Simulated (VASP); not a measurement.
# Sr2LiAlSi2 (Cmce) in VASP: single point with PBE

Aim: the single point of Sr2LiAlSi2 with PBE.

Everything below comes from runs of VASP 6.6.1. Logs are shortened: lines on timing, memory, paths and dates and some standing lists are left out, and cuts for length are marked.

## 1. The cell of the first run

It takes space group Cmce (No. 64, orthorhombic). Conventional cell: a = 12.528 Å, b = 14.468 Å, c = 6.274 Å, α = 90.00°, β = 90.00°, γ = 90.00°. Sr (site symmetry 2) has 2 Al at 3.24 Å and 2 Li at 3.26 Å and 6 Si at 3.26 to 3.88 Å and 8 Sr at 3.98 to 4.53 Å within 4.6 Å. Within 4.6 Å of Sr (site symmetry m) lie 2 Li at 3.18 Å and 6 Si at 3.23 to 3.87 Å and 2 Al at 3.33 Å and 8 Sr at 4.00 to 4.53 Å. Li (site symmetry 2) has 4 Si at 2.67 to 2.78 Å and 3 Al at 3.09 to 3.14 Å and 1 Li at 3.14 Å and 4 Sr at 3.18 to 3.26 Å within 3.5 Å. Within 3.4 Å of Al (site symmetry 2) lie 4 Si at 2.60 to 2.65 Å and 3 Li at 3.09 to 3.14 Å and 1 Al at 3.21 Å and 4 Sr at 3.24 to 3.33 Å. Within 3.5 Å of Si (site symmetry 2) lie 2 Al at 2.65 Å and 2 Li at 2.67 Å and 5 Sr at 3.26 to 3.36 Å. Within 3.4 Å of Si (site symmetry m) lie 2 Al at 2.60 Å and 2 Li at 2.78 Å and 5 Sr at 3.23 to 3.38 Å.

## 2. Single point, PBE

INCAR

```
SYSTEM = Sr2LiAlSi2
PREC = Accurate
ENCUT = 1000
EDIFF = 1E-6
ISMEAR = 0
SIGMA = 0.1
LREAL = .False.
LASPH = .True.
NELM = 300
ALGO = All
ISIF = 2
LWAVE = .False.
LCHARG = .False.
GGA = PE
NBANDS = 86
GGA_COMPAT = .False.
ISEARCH = 1
KPAR = 4
```

KPOINTS

```
Automatic mesh
0
Gamma
  2 2 4
  0 0 0
```

POSCAR

```
Sr2LiAlSi2
1.0
    6.2641500000     -7.2339000000      0.0000000000
    6.2641500000      7.2339000000      0.0000000000
    0.0000000000      0.0000000000      6.2735000000
Sr Li Al Si
8 4 4 8
Direct
    0.9151000000      0.5849000000      0.2500000000
    0.0849000000      0.4151000000      0.7500000000
    0.5849000000      0.9151000000      0.7500000000
    0.4151000000      0.0849000000      0.2500000000
    0.8366000000      0.1634000000      0.2283000000
    0.1634000000      0.8366000000      0.7717000000
    0.6634000000      0.3366000000      0.7283000000
    0.3366000000      0.6634000000      0.2717000000
    0.1254000000      0.1254000000      0.0000000000
    0.8746000000      0.8746000000      0.0000000000
    0.3746000000      0.3746000000      0.5000000000
    0.6254000000      0.6254000000      0.5000000000
    0.3720000000      0.3720000000      0.0000000000
    0.6280000000      0.6280000000      0.0000000000
    0.1280000000      0.1280000000      0.5000000000
    0.8720000000      0.8720000000      0.5000000000
    0.1472000000      0.3528000000      0.2500000000
    0.8528000000      0.6472000000      0.7500000000
    0.3528000000      0.1472000000      0.7500000000
    0.6472000000      0.8528000000      0.2500000000
    0.6032000000      0.3968000000      0.2235000000
    0.3968000000      0.6032000000      0.7765000000
    0.8968000000      0.1032000000      0.7235000000
    0.1032000000      0.8968000000      0.2765000000
```

Potentials or basis: VASP PAW PBE potentials, release 64 (Sr_sv, Li_sv, Al, Si).

Run with:

```bash
> cat potpaw_PBE.64/Sr_sv/POTCAR potpaw_PBE.64/Li_sv/POTCAR potpaw_PBE.64/Al/POTCAR potpaw_PBE.64/Si/POTCAR > POTCAR
> mpirun -np 4 vasp_std > vasp.out
```

OUTCAR:

```text
SYSTEM = Sr2LiAlSi2
   PREC = Accurate
   ENCUT = 1000
   EDIFF = 1E-6
   ISMEAR = 0
   LREAL = .False.
   LASPH = .True.
   NELM = 300
   ISIF = 2
   GGA = PE

 ion  position               nearest neighbor table
   1  0.915  0.585  0.250-  14 3.24  16 3.24  10 3.26  12 3.26  21 3.26  24 3.26  18 3.26  18 3.26
                            17 3.36  20 3.88   2 3.98   2 3.98   8 4.00   5 4.00   6 4.34   7 4.34
   2  0.085  0.415  0.750-  13 3.24  15 3.24   9 3.26  11 3.26  22 3.26  23 3.26  17 3.26  17 3.26
                            18 3.36  19 3.88   1 3.98   1 3.98   7 4.00   6 4.00   8 4.34   5 4.34
   3  0.585  0.915  0.750-  14 3.24  16 3.24  10 3.26  12 3.26  22 3.26  23 3.26  20 3.26  20 3.26
                            19 3.36  18 3.88   4 3.98   4 3.98   7 4.00   6 4.00   8 4.34   5 4.34
   4  0.415  0.085  0.250-  13 3.24  15 3.24   9 3.26  11 3.26  21 3.26  24 3.26  19 3.26  19 3.26
                            20 3.36  17 3.88   3 3.98   3 3.98   8 4.00   5 4.00   6 4.34   7 4.34
   5  0.837  0.163  0.228-   9 3.18  10 3.18  23 3.23  20 3.26  17 3.26  23 3.28  15 3.33  16 3.33
                            21 3.38  24 3.87   1 4.00   4 4.00   7 4.01   7 4.01   3 4.34   2 4.34
   6  0.163  0.837  0.772-   9 3.18  10 3.18  24 3.23  19 3.26  18 3.26  24 3.28  16 3.33  15 3.33
                            22 3.38  23 3.87   3 4.00   2 4.00   8 4.01   8 4.01   4 4.34   1 4.34
   7  0.663  0.337  0.728-  11 3.18  12 3.18  21 3.23  19 3.26  18 3.26  21 3.28  13 3.33  14 3.33
                            23 3.38  22 3.87   2 4.00   3 4.00   5 4.01   5 4.01   1 4.34   4 4.34
   8  0.337  0.663  0.272-  11 3.18  12 3.18  22 3.23  20 3.26  17 3.26  22 3.28  14 3.33  13 3.33
                            24 3.38  21 3.87   4 4.00   1 4.00   6 4.01   6 4.01   2 4.34   3 4.34
   9  0.125  0.125  0.000-  17 2.67  19 2.67  23 2.78  24 2.78   5 3.18   6 3.18   2 3.26   4 3.26
[... 17 lines left out ...]
  18  0.853  0.647  0.750-  14 2.65  16 2.65  10 2.67  12 2.67   6 3.26   7 3.26   1 3.26   1 3.26
                             2 3.36   3 3.88
  19  0.353  0.147  0.750-  13 2.65  15 2.65   9 2.67  11 2.67   6 3.26   7 3.26   4 3.26   4 3.26
                             3 3.36   2 3.88
  20  0.647  0.853  0.250-  14 2.65  16 2.65  10 2.67  12 2.67   5 3.26   8 3.26   3 3.26   3 3.26
                             4 3.36   1 3.88
  21  0.603  0.397  0.224-  13 2.60  14 2.60  11 2.78  12 2.78   7 3.23   4 3.26   1 3.26   7 3.28
                             5 3.38   8 3.87
  22  0.397  0.603  0.776-  13 2.60  14 2.60  11 2.78  12 2.78   8 3.23   3 3.26   2 3.26   8 3.28
                             6 3.38   7 3.87
  23  0.897  0.103  0.724-  15 2.60  16 2.60   9 2.78  10 2.78   5 3.23   3 3.26   2 3.26   5 3.28
                             7 3.38   6 3.87
  24  0.103  0.897  0.276-  15 2.60  16 2.60   9 2.78  10 2.78   6 3.23   4 3.26   1 3.26   6 3.28
                             8 3.38   5 3.87

  LATTYP: Found a base centered orthorhombic cell.
 ALAT       =    12.5283000000
 B/A-ratio  =     1.1548095113
 C/A-ratio  =     0.5007463104

  Lattice vectors:

 A1 = (   6.2641500000,  -7.2339000000,   0.0000000000)
 A2 = (   6.2641500000,   7.2339000000,   0.0000000000)
 A3 = (   0.0000000000,   0.0000000000,   6.2735000000)

Analysis of symmetry for initial positions (statically):
=====================================================================
 Subroutine PRICEL returns:
 Original cell was already a primitive cell.

 Routine SETGRP: Setting up the symmetry group for a
 base centered orthorhombic supercell.

 Subroutine GETGRP returns: Found  8 space group operations
 (whereof  4 operations were pure point group operations)
 out of a pool of  8 trial point group operations.

The static configuration has the point symmetry C_2h.
 The point group associated with its full space group is D_2h.

Analysis of symmetry for dynamics (positions and initial velocities):
=====================================================================
 Subroutine PRICEL returns:
 Original cell was already a primitive cell.

 Routine SETGRP: Setting up the symmetry group for a
 base centered orthorhombic supercell.

 Subroutine GETGRP returns: Found  8 space group operations
 (whereof  4 operations were pure point group operations)
 out of a pool of  8 trial point group operations.

The dynamic configuration has the point symmetry C_2h.
 The point group associated with its full space group is D_2h.

 Subroutine INISYM returns: Found  8 space group operations
 (whereof  4 operations are pure point group operations),
 and found     1 'primitive' translations

----------------------------------------------------------------------------------------

                                     Primitive cell

  volume of cell :     568.5577

  direct lattice vectors                    reciprocal lattice vectors
     6.264150000 -7.233900000  0.000000000     0.079819289 -0.069119009  0.000000000
     6.264150000  7.233900000  0.000000000     0.079819289  0.069119009  0.000000000
     0.000000000  0.000000000  6.273500000     0.000000000  0.000000000  0.159400654
[... 77 lines left out ...]

 Subroutine IBZKPT returns following result:
 ===========================================

 Found      9 irreducible k-points:

 Following reciprocal coordinates:
            Coordinates               Weight
  0.000000  0.000000  0.000000      1.000000
  0.500000  0.000000  0.000000      2.000000
  0.500000  0.500000  0.000000      1.000000
  0.000000  0.000000  0.250000      2.000000
  0.500000  0.000000  0.250000      4.000000
  0.500000  0.500000  0.250000      2.000000
  0.000000  0.000000  0.500000      1.000000
  0.500000  0.000000  0.500000      2.000000
  0.500000  0.500000  0.500000      1.000000
   k-points           NKPTS =      9   k-points in BZ     NKDIM =      9   number of bands    NBANDS=     86
   number of dos      NEDOS =    301   number of ions     NIONS =     24
   total plane-waves  NPLWV = 700000
   dimension x,y,z NGX =   100 NGY =  100 NGZ =   70
   dimension x,y,z NGXF=   200 NGYF=  200 NGZF=  140
   ions per type =               8   4   4   8
   NGX,Y,Z   is equivalent  to a cutoff of  17.37, 17.37, 18.55 a.u.
   NGXF,Y,Z  is equivalent  to a cutoff of  34.75, 34.75, 37.10 a.u.
 SYSTEM =  Sr2LiAlSi2
   PREC   = accura    normal or accurate (medium, high low for compatibility)
   ISTART =      0    job   : 0-new  1-cont  2-samecut
   ICHARG =      2    charge: 1-file 2-atom 10-const
   ISPIN  =      1    spin polarized calculation?
   LNONCOLLINEAR =      F non collinear calculations
   LSORBIT =      F    spin-orbit coupling
   LASPH  =      T    aspherical Exc in radial PAW
   ENCUT  = 1000.0 eV  73.50 Ry    8.57 a.u.  24.67 24.67 16.18*2*pi/ulx,y,z
   NELM   =    300;   NELMIN=  2; NELMDL= -5     # of ELM steps
   EDIFF  = 0.1E-05   stopping-criterion for ELM
   LREAL  =      F    real-space projection
   EDIFFG = 0.1E-04   stopping-criterion for IOM
   NSW    =      0    number of steps for IOM
   IBRION =     -1    ionic relax: 0-MD 1-quasi-New 2-CG
   NFREE  =      0    steps in history (QN), initial steepest desc. (CG)
   ISIF   =      2    stress and relaxation
   ISYM   =      2    0-nonsym 1-usesym 2-fastsym
   POTIM  = 0.5000    time-step for ionic-motion
   TEBEG  =    0.0;   TEEND  =   0.0 temperature during run
   PSTRESS=    0.0 pullay stress
   NELECT =     136.0000    total number of electrons
   NUPDOWN=      -1.0000    fix difference up-down
   EMIN   =  10.00;   EMAX   =-10.00  energy-range for DOS
   EFERMI =   0.00;   METHOD = LEGACY
   ISMEAR =     0;   SIGMA  =   0.10  broadening in eV -4-tet -1-fermi 0-gaus
   EFERMI_NEDOS =   21; number of points for ismear=-14 and -15
   IALGO  =     58    algorithm
   IMIX   =      4    mixing-type and parameters
     AMIX     =   0.40;   BMIX     =  1.00
     AMIX_MAG =   1.60;   BMIX_MAG =  1.00
  volume/ion in A,a.u.               =      23.69       159.87
  Fermi-wavevector in a.u.,A,eV,Ry     =   1.016240  1.920415 14.051332  1.032744
  Thomas-Fermi vector in A             =   2.149572
   LORBIT       =      0    0 simple, 1 ext, 2 COOP (PROOUT), +10 PAW based schemes
   GGA     = PE    functional components
   LHFCALC =     F    Hartree Fock is set to
   AEXX    =    0.0000 exact exchange contribution
   IVDW    =     0    specifies the selected vdW correction
   LEPSILON=     F    determine dielectric tensor
   LRPA    =     F    only Hartree local field effects (RPA)
 non-spin polarized calculation
 Gauss-broadening in eV      SIGMA  =   0.10
  energy-cutoff  :     1000.00
  volume of cell :      568.56
 maximum number of plane-waves:     40920
 NGX is ok and might be reduce to   100

 number of electron     135.9999992 magnetization

 Free energy of the ion-electron system (eV)
  ---------------------------------------------------
  ext. energy  EPLUGINS =         0.00000000
  ---------------------------------------------------
  free energy    TOTEN  =       -89.45901497 eV

  energy without entropy =      -89.44026821  energy(sigma->0) =      -89.44964159

 E-fermi :   4.3576     XC(G=0):  -9.0545

 val. band max:        4.3463436705   @ k =   0.0000   0.0000   0.0000
 cond. band min:       4.3726100205   @ k =   0.0000   0.0000   0.2500
 fundamental gap:      0.0262663500
 Fermi energy:         4.3576490249

 k-point     1 :       0.0000    0.0000    0.0000
  band No.  band energies     occupation
      1     -41.6300      2.00000
      2     -41.6299      2.00000
      3     -41.6276      2.00000
      4     -41.6275      2.00000
      5     -31.4039      2.00000
      6     -31.4030      2.00000
[... 736 lines left out ...]
     79       6.0350      0.00000
     80       6.0352      0.00000
 [bands above 80 left out]

------------------------ aborting loop because EDIFF is reached ----------------------------------------

  FORCE on cell =-STRESS in cart. coord.  units (eV):
  Direction    XX          YY          ZZ          XY          YZ          ZX
  --------------------------------------------------------------------------------------
  -------------------------------------------------------------------------------------
  Total        0.4278480      1.6688470      0.6215306      0.0000000      0.0000000      0.0000000
  in kB        1.2056619      4.7027571      1.7514532      0.0000000      0.0000000      0.0000000
  external PRESSURE =       2.5532907 kB  Pullay stress =       0.0000000 kB

 VOLUME and BASIS-vectors are now :
 -----------------------------------------------------------------------------
  energy-cutoff  :     1000.00
  volume of cell :      568.56
      direct lattice vectors                 reciprocal lattice vectors
     6.264150000 -7.233900000  0.000000000     0.079819289 -0.069119009  0.000000000
     6.264150000  7.233900000  0.000000000     0.079819289  0.069119009  0.000000000
     0.000000000  0.000000000  6.273500000     0.000000000  0.000000000  0.159400654

 POSITION                                       TOTAL-FORCE (eV/Angst)
 -----------------------------------------------------------------------------------
      9.39622     -2.38863      1.56838        -0.000000     -0.010922      0.000000
      3.13208      2.38863      4.70513        -0.000000      0.010922      0.000000
      9.39622      2.38863      4.70513        -0.000000      0.010922      0.000000
      3.13208     -2.38863      1.56838        -0.000000     -0.010922      0.000000
      6.26415     -4.86986      1.43224        -0.000000     -0.024208     -0.040321
      6.26415      4.86986      4.84126        -0.000000      0.024208      0.040321
[... 16 lines left out ...]
      6.26415     -5.74082      4.53888        -0.000000     -0.074784     -0.003463
      6.26415      5.74082      1.73462        -0.000000      0.074784      0.003463
 -----------------------------------------------------------------------------------
    total drift:                                0.000000     -0.000000      0.000000

  FREE ENERGIE OF THE ION-ELECTRON SYSTEM (eV)
  ---------------------------------------------------
  free  energy   TOTEN  =       -89.4590149707 eV

  energy  without entropy=      -89.4402685631  energy(sigma->0) =      -89.44964177
```

Run time: 12 min. Hardware: 4 MPI ranks of Intel Xeon 6975P-C (Granite Rapids), shared host; peak memory 2.7 GiB.

Results:

```yaml
Free_energy: -89.4590 eV
Pressure: 0.3 GPa
Largest_force: 0.075 eV/Å
Band_gap_on_the_k_mesh: zero (bands 68 and 69 overlap by 0.11 eV)
```

Forces in eV/Å, atoms in the order of the input:
```
Sr   0.000 -0.011  0.000
Sr   0.000  0.011  0.000
Sr   0.000  0.011  0.000
Sr   0.000 -0.011  0.000
Sr   0.000 -0.024 -0.040
Sr   0.000  0.024  0.040
Sr   0.000  0.024 -0.040
Sr   0.000 -0.024  0.040
Li  -0.058  0.000  0.000
Li   0.058  0.000  0.000
Li   0.058  0.000  0.000
Li  -0.058  0.000  0.000
Al   0.034  0.000  0.000
Al  -0.034  0.000  0.000
Al  -0.034  0.000  0.000
Al   0.034  0.000  0.000
Si   0.000 -0.029  0.000
Si   0.000  0.029  0.000
Si   0.000  0.029  0.000
Si   0.000 -0.029  0.000
Si   0.000  0.075 -0.003
Si   0.000 -0.075  0.003
Si   0.000 -0.075 -0.003
Si   0.000  0.075  0.003
```

Stress tensor (GPa, compression positive):
```
0.12 0.00 0.00
0.00 0.47 0.00
0.00 0.00 0.18
```

Levels at points of the mesh, in eV from the Fermi level:
```
           k point  band 64  band 65  band 66  band 67  band 68  band 69  band 70  band 71  band 72  band 73
(0.00, 0.00, 0.00)    -1.14    -0.86    -0.50    -0.31    -0.03    -0.01     0.35     0.40     0.61     0.72
(0.50, 0.00, 0.00)    -1.11    -0.79    -0.79    -0.57    -0.57     0.31     0.31     0.52     0.52     0.62
(0.50, 0.50, 0.00)    -1.12    -1.09    -0.97    -0.05     0.10     0.12     0.16     0.47     0.59     0.74
(0.00, 0.00, 0.50)    -1.20    -1.16    -1.16    -0.88    -0.88     0.48     0.48     0.61     0.61     0.72
(0.50, 0.00, 0.50)    -1.16    -1.06    -1.06    -1.02    -1.02     0.53     0.53     0.86     0.86     0.95
(0.50, 0.50, 0.50)    -1.28    -1.10    -1.10    -0.96    -0.96     0.93     0.93     1.14     1.14     1.28
```

The gap in the log of VASP goes by the Fermi energy; the results here count the filled bands.